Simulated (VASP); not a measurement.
# Cu (Fm-3m) in VASP: single point with LDA

Aim: the single point of Cu with LDA.

Program: VASP 6.6.1. These are calculated values, not measurements. Logs are shortened: lines on timing, memory, paths and dates and some standing lists are left out, and cuts for length are marked.

## Step 1: The cell of the first run

The structure is cubic, space group Fm-3m (No. 225). Conventional cell: a = 3.518 Å, b = 3.518 Å, c = 3.518 Å, α = 90.00°, β = 90.00°, γ = 90.00°. Cu (site symmetry m-3m) has 12 Cu at 2.49 Å within 3.3 Å.

## Step 2: Single point, LDA

INCAR reads:

```
  ALGO = Normal
  EDIFF = 1E-6
  ENCUT = 600
  GGA = CA
  GGA_COMPAT = False
  ISIF = 2
  ISMEAR = 0
  LASPH = True
  LCHARG = True
  LELF = True
  LREAL = False
  LVHAR = True
  LWAVE = False
  NBANDS = 12
  NELM = 120
  PREC = Accurate
  SIGMA = 0.1
```

KPOINTS reads:

```
k-points
0
Gamma
  20 20 20
```

POSCAR reads:

```
Cu
1.0
    0.0000000000      1.7589678522      1.7589678522
    1.7589678522      0.0000000000      1.7589678522
    1.7589678522      1.7589678522      0.0000000000
Cu
1
Direct
    0.0000000000      0.0000000000      0.0000000000
```

Potentials or basis: VASP PAW LDA potentials, release 64 (Cu).

Run with:

```bash
$ cat potpaw_LDA.64/Cu/POTCAR > POTCAR
$ mpirun -np 1 vasp_std > vasp.out
```

OUTCAR:

```text
EDIFF = 1E-6
   ENCUT = 600
   GGA = CA
   ISIF = 2
   ISMEAR = 0
   LASPH = True
   LREAL = False
   NELM = 120
   PREC = Accurate

 ion  position               nearest neighbor table
   1  0.000  0.000  0.000-

  LATTYP: Found a face centered cubic cell.
 ALAT       =     3.5179357044

  Lattice vectors:

 A1 = (   0.0000000000,   1.7589678522,   1.7589678522)
 A2 = (   1.7589678522,   0.0000000000,   1.7589678522)
 A3 = (   1.7589678522,   1.7589678522,   0.0000000000)

Analysis of symmetry for initial positions (statically):
=====================================================================
 Subroutine PRICEL returns:
 Original cell was already a primitive cell.

 Routine SETGRP: Setting up the symmetry group for a
 face centered cubic supercell.

 Subroutine GETGRP returns: Found 48 space group operations
 (whereof 48 operations were pure point group operations)
 out of a pool of 48 trial point group operations.

The static configuration has the point symmetry O_h .

Analysis of symmetry for dynamics (positions and initial velocities):
=====================================================================
 Subroutine PRICEL returns:
 Original cell was already a primitive cell.

 Routine SETGRP: Setting up the symmetry group for a
 face centered cubic supercell.

 Subroutine GETGRP returns: Found 48 space group operations
 (whereof 48 operations were pure point group operations)
 out of a pool of 48 trial point group operations.

The dynamic configuration has the point symmetry O_h .

 Subroutine INISYM returns: Found 48 space group operations
 (whereof 48 operations are pure point group operations),
 and found     1 'primitive' translations

----------------------------------------------------------------------------------------

                                     Primitive cell

  volume of cell :      10.8844

  direct lattice vectors                    reciprocal lattice vectors
     0.000000000  1.758967852  1.758967852    -0.284257611  0.284257611  0.284257611
     1.758967852  0.000000000  1.758967852     0.284257611 -0.284257611  0.284257611
     1.758967852  1.758967852  0.000000000     0.284257611  0.284257611 -0.284257611

  length of vectors
     2.487556192  2.487556192  2.487556192     0.492348625  0.492348625  0.492348625

  position of ions in fractional coordinates (direct lattice)
     0.000000000  0.000000000  0.000000000

  ion indices of the primitive-cell ions
   primitive index   ion index
                 1           1

[... 80 lines left out ...]
   TEBEG  =    0.0;   TEEND  =   0.0 temperature during run
   PSTRESS=    0.0 pullay stress
   NELECT =      11.0000    total number of electrons
   NUPDOWN=      -1.0000    fix difference up-down
   EMIN   =  10.00;   EMAX   =-10.00  energy-range for DOS
   EFERMI =   0.00;   METHOD = LEGACY
   ISMEAR =     0;   SIGMA  =   0.10  broadening in eV -4-tet -1-fermi 0-gaus
   EFERMI_NEDOS =   21; number of points for ismear=-14 and -15
   IALGO  =     38    algorithm
   IMIX   =      4    mixing-type and parameters
     AMIX     =   0.40;   BMIX     =  1.00
     AMIX_MAG =   1.60;   BMIX_MAG =  1.00
  volume/ion in A,a.u.               =      10.88        73.45
  Fermi-wavevector in a.u.,A,eV,Ry     =   1.642875  3.104583 36.722640  2.699038
  Thomas-Fermi vector in A             =   2.733104
   LORBIT       =      0    0 simple, 1 ext, 2 COOP (PROOUT), +10 PAW based schemes
   GGA     = CA    functional components
   LHFCALC =     F    Hartree Fock is set to
   AEXX    =    0.0000 exact exchange contribution
   IVDW    =     0    specifies the selected vdW correction
   LEPSILON=     F    determine dielectric tensor
   LRPA    =     F    only Hartree local field effects (RPA)
 non-spin polarized calculation
 Gauss-broadening in eV      SIGMA  =   0.10
  energy-cutoff  :      600.00
  volume of cell :       10.88
 maximum number of plane-waves:       380
   NGX =  9   NGY =  9   NGZ =  9

 number of electron      10.9999998 magnetization

 Free energy of the ion-electron system (eV)
  ---------------------------------------------------
  ext. energy  EPLUGINS =         0.00000000
  ---------------------------------------------------
  free energy    TOTEN  =        -4.70904734 eV

  energy without entropy =       -4.70779779  energy(sigma->0) =       -4.70842256

 E-fermi :   8.3825     XC(G=0): -13.5866

 val. band max:        8.3262963677   @ k =   0.4500   0.3000   0.0000
 cond. band min:       8.3932715515   @ k =   0.5000   0.2500   0.1000
 fundamental gap:      0.0669751838
 Fermi energy:         8.3824898209

 k-point     1 :       0.0000    0.0000    0.0000
  band No.  band energies     occupation
      1      -1.5799      2.00000
      2       5.0722      2.00000
      3       5.0722      2.00000
      4       5.0722      2.00000
      5       6.0229      2.00000
      6       6.0229      2.00000
      7      31.7310      0.00000
      8      34.8549      0.00000
      9      34.8549      0.00000
     10      34.8549      0.00000
     11      37.4738      0.00000
     12      37.4738      0.00000
[... 331 lines left out ...]
 k-point    24 :      -0.3500    0.0500    0.0000
  band No.  band energies     occupation
      1       2.3702      2.00000
      2       5.1058      2.00000
      3       5.1516      2.00000
      4       5.2914      2.00000
      5       6.3768      2.00000
      6       6.6933      2.00000
      7      16.1737      0.00000
      8      29.1249      0.00000
      9      31.5143      0.00000
     10      32.7977      0.00000
     11      35.0703      0.00000
     12      36.9183      0.00000

 [... further k-points ...]

------------------------ aborting loop because EDIFF is reached ----------------------------------------

  FORCE on cell =-STRESS in cart. coord.  units (eV):
  Direction    XX          YY          ZZ          XY          YZ          ZX
  --------------------------------------------------------------------------------------
  -------------------------------------------------------------------------------------
  Total        0.0668363      0.0668363      0.0668363     -0.0000000     -0.0000000      0.0000000
  in kB        9.8382790      9.8382790      9.8382790     -0.0000000     -0.0000000      0.0000000
  external PRESSURE =       9.8382790 kB  Pullay stress =       0.0000000 kB

 VOLUME and BASIS-vectors are now :
 -----------------------------------------------------------------------------
  energy-cutoff  :      600.00
  volume of cell :       10.88
      direct lattice vectors                 reciprocal lattice vectors
     0.000000000  1.758967852  1.758967852    -0.284257611  0.284257611  0.284257611
     1.758967852  0.000000000  1.758967852     0.284257611 -0.284257611  0.284257611
     1.758967852  1.758967852  0.000000000     0.284257611  0.284257611 -0.284257611

 POSITION                                       TOTAL-FORCE (eV/Angst)
 -----------------------------------------------------------------------------------
      0.00000      0.00000      0.00000         0.000000     -0.000000      0.000000
 -----------------------------------------------------------------------------------
    total drift:                                0.000000      0.000000      0.000000

  FREE ENERGIE OF THE ION-ELECTRON SYSTEM (eV)
  ---------------------------------------------------
  free  energy   TOTEN  =        -4.7090473418 eV

  energy  without entropy=       -4.7077977857  energy(sigma->0) =       -4.70842256
```

stdout:

```text
POSCAR found type information on POSCAR Cu
 POSCAR found :  1 types and       1 ions
 scaLAPACK will be used
 LDA part: xc-table for (Slater(with rela. corr.)+CA(PZ))
 , standard interpolation
 POSCAR, INCAR and KPOINTS ok, starting setup
 FFT: planning ... GRIDC
 FFT: planning ... GRID_SOFT
 FFT: planning ... GRID
 WAVECAR not read
 entering main loop
```

Run time: 28 s. Hardware: 1 thread of Intel Xeon 8481C, shared host; peak memory 0.15 GiB.

Results:

| Quantity | Value |
| --- | --- |
| Free energy | -4.7090 eV |
| Pressure | 1.0 GPa |
| Band gap on the k mesh | zero (an odd number of electrons rules out a gap without spin polarisation) |

The gap in the log of VASP goes by the Fermi energy; the results here count the filled bands.